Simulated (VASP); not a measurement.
# TiAs: single point with B3LYP

Crystal: TiAs.

```
Ti As
1.0
     3.21408    0.00000    0.00000
     0.00000    3.21408    0.00000
     0.00000    0.00000    3.21408
Ti As
1 1
Direct
  0.50000 0.50000 0.50000
  0.00000 0.00000 0.00000
```

```
Program             : VASP 6.6.1
Task                : single point
Functional          : B3LYP
Potentials or basis : VASP PAW PBE potentials, release 64 (Ti_sv, As)
Cutoff              : 400 eV
k mesh              : 4 × 4 × 4
Occupations         : fermi-dirac, width 0.05 eV
Spin                : no spin polarisation
```

* Pressure: -0.2 GPa
* Band gap on the k mesh: zero (an odd number of electrons rules out a gap without spin polarisation)

Levels at points of the mesh, in eV from the Fermi level:
```csv
k point,band 4,band 5,band 6,band 7,band 8,band 9,band 10,band 11,band 12,band 13
"(0.00, 0.00, 0.00)",-36.16,-14.74,-1.72,-1.72,0.96,0.96,0.96,2.39,2.39,2.39
"(0.50, 0.00, 0.00)",-36.14,-12.69,-7.53,-1.53,-1.53,-0.97,2.68,3.28,6.30,6.30
"(0.50, 0.50, 0.00)",-36.12,-11.70,-5.03,-5.03,-1.60,1.35,1.35,2.78,3.31,3.31
"(0.50, 0.50, 0.50)",-36.28,-9.53,-5.49,-5.49,-5.49,3.39,3.39,3.93,3.93,3.93
```

It took 3.7 min on 1 thread of Intel(R) Xeon(R) Platinum 8259CL CPU @ 2.50GHz (Skylake/Cascade Lake), with other jobs on the host, peak memory 0.14 GiB.

Caveat: the k points lie up to 0.49 Å⁻¹ apart, too coarse for converged energies and pressures of a metal; the PAW data sets were made with another functional, which shifts forces and pressure a little; an odd number of electrons without spin polarisation forces a metal; a magnetic or distorted state may lie lower.
